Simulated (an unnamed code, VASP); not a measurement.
**One calculation of Au, two programs**

File INCAR:

```
SYSTEM = Au
ALGO = Normal ; EDIFF = 1E-6
ENCUT = 520 ; ISIF = 2
ISMEAR = -1 ; LASPH = .True.
LCHARG = .False. ; LREAL = .False.
LWAVE = .False. ; NBANDS = 12
NELM = 100 ; PREC = Accurate
SIGMA = 0.1
```

KPOINTS

```
k-points
0
Gamma
  22 22 22
  0 0 0
```

POSCAR

```
Au
1.0
    0.0000000000      2.0495832488      2.0495832488
    2.0495832488      0.0000000000      2.0495832488
    2.0495832488      2.0495832488      0.0000000000
Au
1
Direct
    0.0000000000      0.0000000000      0.0000000000
```

Input for the unnamed code:

```yaml
crystal:
  lattice:
    - [0.0, 2.0495832488, 2.0495832488]
    - [2.0495832488, 0.0, 2.0495832488]
    - [2.0495832488, 2.0495832488, 0.0]
  atoms:
    - { symbol: Au, position: [0.0, 0.0, 0.0] }
hamiltonian:
  xc: lda
  pseudopotentials:
    kind: paw
    paw:
      Au: "pseudopotentials/Au.paw"
basis:
  ecutwfc: 420
  fft_grid_basis: typed
kpoints:
  mp_grid: { grid: [22, 22, 22], shift: [0, 0, 0] }
magnetization:
  spin_polarized: false
scf:
  occupations: { method: fermi_dirac, width: 0.1 }
output:
  stress: true
```

Alike in both runs: task single point; functional LDA; k mesh 22 × 22 × 22; occupations fermi-dirac, width 0.1 eV; no spin polarisation.

```csv
,VASP,unnamed code
version,VASP 6.6.1,unnamed code
potentials or method,"VASP PAW LDA potentials, release 64 (Au), cutoff 520 eV","plane waves (420 eV) with PAW, scalar-relativistic"
valence electrons in the cell,11,19
```

VASP gave:

| Property | Result |
| --- | --- |
| pressure (GPa) | -6.2 |

Question: Estimate the unnamed code's values.

Answer: Pressure (GPa): -6.6.

LDA's correlation is that of Perdew and Zunger in VASP and of Perdew and Wang (1992) in the unnamed code. VASP's potentials hold 11 valence electrons a cell and the unnamed code's 19, so a difference there can come from the potentials and not from the codes.

Neither program's run includes spin-orbit coupling.
